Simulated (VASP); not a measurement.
Wanted: the native input for a VASP 6.6.1 run.

```yaml
Task: single point
Functional: PBE
Potentials_or_basis: VASP PAW PBE potentials, release 64 (B, As)
Cutoff: 520 eV
k_mesh: 12 × 12 × 10
Occupations: gaussian, width 0.1 eV
Spin: no spin polarisation
Dipole_correction: no
Further_INCAR_settings: ALGO = Normal; EDIFF = 1e-06; NBANDS = 21
```

The structure of BAs lies in POSCAR:

```
BAs
1.0
    5.5999140663      0.0000000000      0.0000000000
   -2.7999570332      4.8496678404      0.0000000000
    0.0000000000      0.0000000000      3.0571336733
B As
3 3
Direct
    0.5000000000      0.0000000000      0.0000000000
    0.5000000000      0.5000000000      0.0000000000
    0.0000000000      0.5000000000      0.0000000000
    0.0000000000      0.0000000000      0.0000000000
    0.3333333333      0.6666666667      0.5000000000
    0.6666666667      0.3333333333      0.5000000000
```

These files were run (other wordings do the same):

INCAR

```
SYSTEM = BAs
  ALGO = Normal
  EDIFF = 1E-6
  ENCUT = 520
  GGA = PE
  ISIF = 2
  ISMEAR = 0
  LASPH = .True.
  LCHARG = .False.
  LREAL = .False.
  LWAVE = .False.
  NBANDS = 21
  NELM = 100
  PREC = Accurate
  SIGMA = 0.1
```

KPOINTS

```
k-points
0
Gamma
  12 12 10
  0 0 0
```

Potentials or basis: VASP PAW PBE potentials, release 64 (B, As).

Command:

```bash
$ cat potpaw_PBE.64/B/POTCAR potpaw_PBE.64/As/POTCAR > POTCAR
$ mpirun -np 1 vasp_std > vasp.out
```

Results of the run:

```yaml
Pressure: 0.3 GPa
Band_gap_on_the_k_mesh: zero (bands 12 and 13 overlap by 3.11 eV)
```

It took 110 s on 1 thread of AMD EPYC 9R45 96-Core Processor (Zen 5), on a shared host, peak memory 0.27 GiB.
